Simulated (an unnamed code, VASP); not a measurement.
## Cu in VASP and in the unnamed code

INCAR

```
SYSTEM = Cu
  PREC = Accurate
  ENCUT = 820
  EDIFF = 1E-6
  ISMEAR = 0
  SIGMA = 0.15
  LREAL = .False.
  LASPH = .True.
  NELM = 120
  ALGO = Normal
  ISIF = 2
  LWAVE = .False.
  LCHARG = .True.
  GGA = CA
  LELF = .True.
  LVHAR = .True.
  NBANDS = 16
  GGA_COMPAT = .False.
```

KPOINTS

```
regular mesh
0
Gamma
  26 26 26
  0 0 0
```

Contents of POSCAR:

```
Cu
1.0
   -1.3577204963      1.3577204963      1.5539306677
    1.3577204963     -1.3577204963      1.5539306677
    1.3577204963      1.3577204963     -1.5539306677
Cu
1
Direct
    0.0000000000      0.0000000000      0.0000000000
```

Input for the unnamed code:

```yaml
crystal:
  lattice:
    - [-1.3577204963, 1.3577204963, 1.5539306677]
    - [1.3577204963, -1.3577204963, 1.5539306677]
    - [1.3577204963, 1.3577204963, -1.5539306677]
  atoms:
    - { symbol: Cu, position: [0.0, 0.0, 0.0] }
basis:
  ecutwfc: 420
kpoints:
  mp_grid: { grid: [26, 26, 26] }
hamiltonian:
  xc: lda
scf:
  occupations: { method: gaussian, width: 0.15 }
output:
  forces: true
  stress: true
  eigenvalues: true
```

Alike in both runs: task single point; functional LDA; k mesh 26 × 26 × 26; occupations gaussian, width 0.15 eV; no spin polarisation.

|  | VASP | unnamed code |
| --- | --- | --- |
| version | VASP 6.6.1 | unnamed code |
| potentials or method | VASP PAW LDA potentials, release 64 (Cu_sv_GW) | scalar-relativistic, plane waves, PAW |
| plane-wave cutoff (eV) | 820 | 420 |
| valence electrons in the cell | 19 | 19 |

The unnamed code gave:

| Quantity | Value |
| --- | --- |
| gap on the k mesh at the Fermi level (eV) | none |
| pressure (GPa) | -7.9 |
| traceless stress, the component that is largest in VASP (GPa) | 2.07 |

Question: Estimate VASP's values.

Answer: gap on the k mesh at the Fermi level (eV): none; pressure (GPa): -8.5; traceless stress, the component that is largest in VASP (GPa): 2.09.

LDA's correlation is that of Perdew and Zunger in VASP and of Perdew and Wang (1992) in the unnamed code. A gap of «none» marks a metal or a gap that the smearing closes.
